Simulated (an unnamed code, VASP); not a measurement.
## MnO in VASP and in the unnamed code

```
Mn O
1.0
     0.00000    2.25317    2.25317
     2.25317    0.00000    2.25317
     2.25317    2.25317    0.00000
Mn O
1 1
Cartesian
  0.0000 0.0000 0.0000
  2.2532 2.2532 2.2532
```

Alike in both runs: task single point; functional HSE06; k mesh 6 × 6 × 6; occupations fermi-dirac, width 0.05 eV; collinear spin.

|  | VASP | unnamed code |
| --- | --- | --- |
| version | VASP 6.6.1 | unnamed code |
| potentials or method | VASP PAW PBE potentials, release 64 (Mn_pv, O) | unnamed-code PAW |
| plane-wave cutoff (eV) | 520 | 420 |
| valence electrons in the cell | 19 | 21 |

```csv
,VASP,unnamed code,unnamed code less VASP
gap on the k mesh at the Fermi level (eV),1.17,1.17,-0.005
least direct gap on the mesh (eV),3.73,3.73,+0.007
pressure (GPa),-4.8,-5.2,-0.45
net moment per atom (μB),2.50,2.50,0.000
size of the moment on the site where the two differ most (μB),4.59,4.34,-0.257
```

Site moments also hang on the region over which each program counts them. With one functional, cell and mesh, what is left measures potentials, basis and numerics. VASP's potentials hold 19 valence electrons a cell and the unnamed code's 21, so a difference there can come from the potentials and not from the codes.

Noted on the unnamed code's run: the magnetic or orbital state may not be the lowest.

Run times:

|  | VASP | unnamed code |
| --- | --- | --- |
| wall time | not given | 29 s |
| run on | 4 cores (one MPI rank each) | 2 threads |
| processor | Intel Xeon Platinum 8559C (Emerald Rapids) | AMD EPYC 7R13 (Zen 3) |
| GPUs | none | 1 NVIDIA H100 GPU |
| launch command | `mpirun -np 4 vasp_std > vasp.out` | not recorded |

Each time is that of a single run on a host shared with other jobs, which can slow it. A time includes anything else that the run computed. The unnamed code was a development build.
